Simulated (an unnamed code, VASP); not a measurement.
## Two plane-wave programs on SiNi

```
Si Ni
1.0
     5.09516    0.00000    0.00000
     0.00000    3.35489    0.00000
     0.00000    0.00000    5.56871
Si Ni
4 4
Cartesian
  1.6368 2.5162 0.4676
  0.9108 0.8387 3.2520
  4.1844 2.5162 2.3167
  3.4584 0.8387 5.1011
  0.0394 0.8387 1.0534
  2.5081 2.5162 3.8378
  2.5870 0.8387 1.7309
  5.0557 2.5162 4.5153
```

Alike in both runs: functional r2SCAN; k mesh 8 × 12 × 8; occupations gaussian, width 0.1 eV; no spin polarisation.

The unnamed code relaxed the structure, and its values are those at the end. VASP's run is a single point on that final structure, the one shown.

|  | VASP | unnamed code |
| --- | --- | --- |
| version | VASP 6.6.1 | unnamed code |
| potentials or method | VASP PAW PBE potentials, release 64 (Si, Ni) | scalar-relativistic, plane waves, PAW |
| plane-wave cutoff (eV) | 520 | 500 |
| valence electrons in the cell | 56 | 88 |

The unnamed code gave:

| Item | Value |
| --- | --- |
| gap on the k mesh at the Fermi level (eV) | none |
| pressure (GPa) | 0.0 |
| rms of the force components (eV/Å) | 0.001 |

Problem. Which values does VASP return?

Solution. gap on the k mesh at the Fermi level (eV): none; pressure (GPa): 0.0; rms of the force components (eV/Å): 0.006.

VASP's potentials were made for PBE, not for r2SCAN. A gap of «none» marks a metal or a gap that the smearing closes. VASP's potentials hold 56 valence electrons a cell and the unnamed code's 88, so a difference there can come from the potentials and not from the codes.

Time and hardware:

- unnamed code: 13 min of wall time on 1 thread of an Intel Xeon Platinum 8259CL (Skylake/Cascade Lake), started by `dft run input.yaml --threads 1 --pin off --max-ram 3072MiB --backend cpu --events-out ev --progress --plain --runs-dir out`.

Each time is that of a single run on a shared host, so it is rough. The unnamed code's time covers its whole relaxation, of 7 steps. The unnamed code was a development build. These times show the scale of the cost.
